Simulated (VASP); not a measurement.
# Al (Fm-3m) in VASP: a series of runs

Runs on Al. Level: PBE+D3(BJ). Tasks: single point.

Program: VASP 6.6.1. These are calculated values, not measurements. Logs are shortened: lines on timing, memory, paths and dates and some standing lists are left out, and cuts for length are marked.

## (1) The cell of the first run

The structure is cubic, space group Fm-3m (No. 225). The conventional cell has a = 3.679 Å, b = 3.679 Å, c = 3.679 Å, α = 90.00°, β = 90.00°, γ = 90.00°. Within 3.4 Å of Al (site symmetry m-3m) lie 12 Al at 2.60 Å.

## (2) Single point, PBE+D3(BJ)

Input file INCAR:

```
PREC     = Accurate       # precision mode
ENCUT    = 500            # plane-wave cutoff, eV
EDIFF    = 1E-6           # SCF threshold, eV
ISMEAR   = -1             # smearing method
SIGMA    = 0.15           # smearing width, eV
LREAL    = F              # projectors in reciprocal space
LASPH    = T              # aspherical terms in the spheres
NELM     = 120            # most SCF steps
ALGO     = Normal         # electronic algorithm
ISIF     = 2              # what is computed and relaxed
LWAVE    = F              # write WAVECAR
LCHARG   = F              # write CHGCAR
GGA      = PE             # functional
IVDW     = 12             # dispersion correction
NBANDS   = 8              # bands
GGA_COMPAT= F
```

Input file KPOINTS:

```
regular mesh
0
Gamma
  20 20 20
```

Input file POSCAR:

```
Al
1.0
    0.0000000000      1.8394141147      1.8394141147
    1.8394141147      0.0000000000      1.8394141147
    1.8394141147      1.8394141147      0.0000000000
Al
1
Direct
    0.0000000000      0.0000000000      0.0000000000
```

Potentials or basis: VASP PAW PBE potentials, release 64 (Al).

Started as:

```console
> cat potpaw_PBE.64/Al/POTCAR > POTCAR
> mpirun -np 1 vasp_std > vasp.out
```

OUTCAR:

```text
PREC = Accurate
   ENCUT = 500
   EDIFF = 1E-6
   ISMEAR = -1
   LREAL = F
   LASPH = T
   NELM = 120
   ISIF = 2
   GGA = PE
   IVDW = 12
 IVDW          = 12

 ion  position               nearest neighbor table
   1  0.000  0.000  0.000-

  LATTYP: Found a face centered cubic cell.
 ALAT       =     3.6788282294

  Lattice vectors:

 A1 = (   0.0000000000,   1.8394141147,   1.8394141147)
 A2 = (   1.8394141147,   0.0000000000,   1.8394141147)
 A3 = (   1.8394141147,   1.8394141147,   0.0000000000)

Analysis of symmetry for initial positions (statically):
=====================================================================
 Subroutine PRICEL returns:
 Original cell was already a primitive cell.

 Routine SETGRP: Setting up the symmetry group for a
 face centered cubic supercell.

 Subroutine GETGRP returns: Found 48 space group operations
 (whereof 48 operations were pure point group operations)
 out of a pool of 48 trial point group operations.

The static configuration has the point symmetry O_h .

Analysis of symmetry for dynamics (positions and initial velocities):
=====================================================================
 Subroutine PRICEL returns:
 Original cell was already a primitive cell.

 Routine SETGRP: Setting up the symmetry group for a
 face centered cubic supercell.

 Subroutine GETGRP returns: Found 48 space group operations
 (whereof 48 operations were pure point group operations)
 out of a pool of 48 trial point group operations.

The dynamic configuration has the point symmetry O_h .

 Subroutine INISYM returns: Found 48 space group operations
 (whereof 48 operations are pure point group operations),
 and found     1 'primitive' translations

----------------------------------------------------------------------------------------

                                     Primitive cell

  volume of cell :      12.4471

  direct lattice vectors                    reciprocal lattice vectors
     0.000000000  1.839414115  1.839414115    -0.271825684  0.271825684  0.271825684
     1.839414115  0.000000000  1.839414115     0.271825684 -0.271825684  0.271825684
     1.839414115  1.839414115  0.000000000     0.271825684  0.271825684 -0.271825684

  length of vectors
     2.601324388  2.601324388  2.601324388     0.470815896  0.470815896  0.470815896

[... 77 lines left out ...]
   NELM   =    120;   NELMIN=  2; NELMDL= -5     # of ELM steps
   EDIFF  = 0.1E-05   stopping-criterion for ELM
   LREAL  =      F    real-space projection
   EDIFFG = 0.1E-04   stopping-criterion for IOM
   NSW    =      0    number of steps for IOM
   IBRION =     -1    ionic relax: 0-MD 1-quasi-New 2-CG
   NFREE  =      0    steps in history (QN), initial steepest desc. (CG)
   ISIF   =      2    stress and relaxation
   ISYM   =      2    0-nonsym 1-usesym 2-fastsym
   POTIM  = 0.5000    time-step for ionic-motion
   TEBEG  =    0.0;   TEEND  =   0.0 temperature during run
   PSTRESS=    0.0 pullay stress
   NELECT =       3.0000    total number of electrons
   NUPDOWN=      -1.0000    fix difference up-down
   EMIN   =  10.00;   EMAX   =-10.00  energy-range for DOS
   EFERMI =   0.00;   METHOD = LEGACY
   ISMEAR =    -1;   SIGMA  =   0.15  broadening in eV -4-tet -1-fermi 0-gaus
   EFERMI_NEDOS =   21; number of points for ismear=-14 and -15
   IALGO  =     38    algorithm
   IMIX   =      4    mixing-type and parameters
     AMIX     =   0.40;   BMIX     =  1.00
     AMIX_MAG =   1.60;   BMIX_MAG =  1.00
  volume/ion in A,a.u.               =      12.45        84.00
  Fermi-wavevector in a.u.,A,eV,Ry     =   1.018808  1.925268 14.122439  1.037970
  Thomas-Fermi vector in A             =   2.152287
   LORBIT       =      0    0 simple, 1 ext, 2 COOP (PROOUT), +10 PAW based schemes
   GGA     = PE    functional components
   LHFCALC =     F    Hartree Fock is set to
   AEXX    =    0.0000 exact exchange contribution
   IVDW    =    12    specifies the selected vdW correction
   LEPSILON=     F    determine dielectric tensor
   LRPA    =     F    only Hartree local field effects (RPA)
 non-spin polarized calculation
  energy-cutoff  :      500.00
  volume of cell :       12.45
 maximum number of plane-waves:       332
   NGX =  9   NGY =  9   NGZ =  9

 number of electron       3.0000000 magnetization

 Free energy of the ion-electron system (eV)
  ---------------------------------------------------
  ext. energy  EPLUGINS =         0.00000000
  ---------------------------------------------------
  free energy    TOTEN  =        -3.35727072 eV

  energy without entropy =       -3.33468368  energy(sigma->0) =       -3.34597720

 E-fermi :  11.2471     XC(G=0): -11.2634

 val. band max:       11.2464031191   @ k =  -0.3000   0.2500   0.0000
 cond. band min:      11.2887412393   @ k =  -0.4500   0.3500   0.0500
 fundamental gap:      0.0423381202
 Fermi energy:        11.2470821782

 k-point     1 :       0.0000    0.0000    0.0000
  band No.  band energies     occupation
      1      -1.9475      2.00000
      2      25.5804      0.00000
      3      25.5804      0.00000
      4      25.5804      0.00000
      5      29.4787      0.00000
      6      29.4787      0.00000
      7      29.4787      0.00000
      8      29.9454      0.00000
[... 243 lines left out ...]
 k-point    24 :      -0.3500    0.0500    0.0000
  band No.  band energies     occupation
      1       2.4315      2.00000
      2      10.6545      1.96225
      3      22.3889      0.00000
      4      24.7529      0.00000
      5      26.4650      0.00000
      6      27.4206      0.00000
      7      29.0110      0.00000
      8      32.5596      0.00000

 [... further k-points ...]

------------------------ aborting loop because EDIFF is reached ----------------------------------------

 Edisp (eV)   -0.45105

 E8    (eV) :    -0.2027

  FORCE on cell =-STRESS in cart. coord.  units (eV):
  Direction    XX          YY          ZZ          XY          YZ          ZX
  --------------------------------------------------------------------------------------
  -------------------------------------------------------------------------------------
  Total       2.71893     2.71893     2.71893     0.00000     0.00000    -0.00000
  in kB     349.97794   349.97794   349.97794     0.00000     0.00000    -0.00000
  external pressure =      349.98 kB  Pullay stress =        0.00 kB

 VOLUME and BASIS-vectors are now :
 -----------------------------------------------------------------------------
  energy-cutoff  :      500.00
  volume of cell :       12.45
      direct lattice vectors                 reciprocal lattice vectors
     0.000000000  1.839414115  1.839414115    -0.271825684  0.271825684  0.271825684
     1.839414115  0.000000000  1.839414115     0.271825684 -0.271825684  0.271825684
     1.839414115  1.839414115  0.000000000     0.271825684  0.271825684 -0.271825684

 POSITION                                       TOTAL-FORCE (eV/Angst)
 -----------------------------------------------------------------------------------
      0.00000      0.00000      0.00000         0.000000     -0.000000      0.000000
 -----------------------------------------------------------------------------------
    total drift:                                0.000000      0.000000     -0.000000

  FREE ENERGIE OF THE ION-ELECTRON SYSTEM (eV)
  ---------------------------------------------------
  free  energy   TOTEN  =        -3.8083163672 eV

  energy  without entropy=       -3.7857293274  energy(sigma->0) =       -3.79702285
```

It took 13 s on 1 thread of Intel Xeon (Emerald Rapids), shared host; peak memory 0.14 GiB.

Results:

```yaml
Free_energy: -3.8083 eV
Pressure: 35.0 GPa
Band_gap_on_the_k_mesh: zero (an odd number of electrons rules out a gap without spin polarisation)
Dispersion_energy_per_atom: -0.451 eV
```

Caveat: the cell stands under pressure.

## (3) Single point, PBE+D3(BJ)

This run uses another cell than the first one, of 13.62 Å³/atom.

Input file INCAR:

```
ALGO = Normal
EDIFF = 1E-6
ENCUT = 500
GGA = PE
GGA_COMPAT = F
ISIF = 2
ISMEAR = -1
IVDW = 12
LASPH = T
LCHARG = F
LREAL = F
LWAVE = F
NBANDS = 8
NELM = 120
PREC = Accurate
SIGMA = 0.15
```

Input file KPOINTS:

```
k-points
0
Gamma
  20 20 20
```

Input file POSCAR:

```
Al
1.0
    0.0000000000      1.8953341081      1.8953341081
    1.8953341081      0.0000000000      1.8953341081
    1.8953341081      1.8953341081      0.0000000000
Al
1
Direct
    0.0000000000      0.0000000000      0.0000000000
```

Potentials or basis: VASP PAW PBE potentials, release 64 (Al).

Started as:

```console
> cat potpaw_PBE.64/Al/POTCAR > POTCAR
> mpirun -np 1 vasp_std > vasp.out
```

Run time: 14 s. Hardware: 1 thread of Intel Xeon (Emerald Rapids), shared host; peak memory 0.14 GiB.

It converged, with:

```
Free energy                : -3.9975 eV
Pressure                   : 18.0 GPa
Band gap on the k mesh     : zero (an odd number of electrons rules out a gap without spin polarisation)
Dispersion energy per atom : -0.411 eV
```

Levels at points of the mesh, in eV from the Fermi level:
```tsv
k point	band 1	band 2	band 3	band 4	band 5	band 6
(0.00, 0.00, 0.00)	-12.53	13.74	13.74	13.74	16.81	16.81
(0.50, 0.00, 0.00)	-5.38	-4.66	12.39	12.39	13.64	13.64
(0.50, 0.50, 0.00)	-3.39	-1.71	5.29	6.58	6.58	11.14
```

Caveat: the cell stands under pressure.

The gap in the log of VASP goes by the Fermi energy; the results here count the filled bands.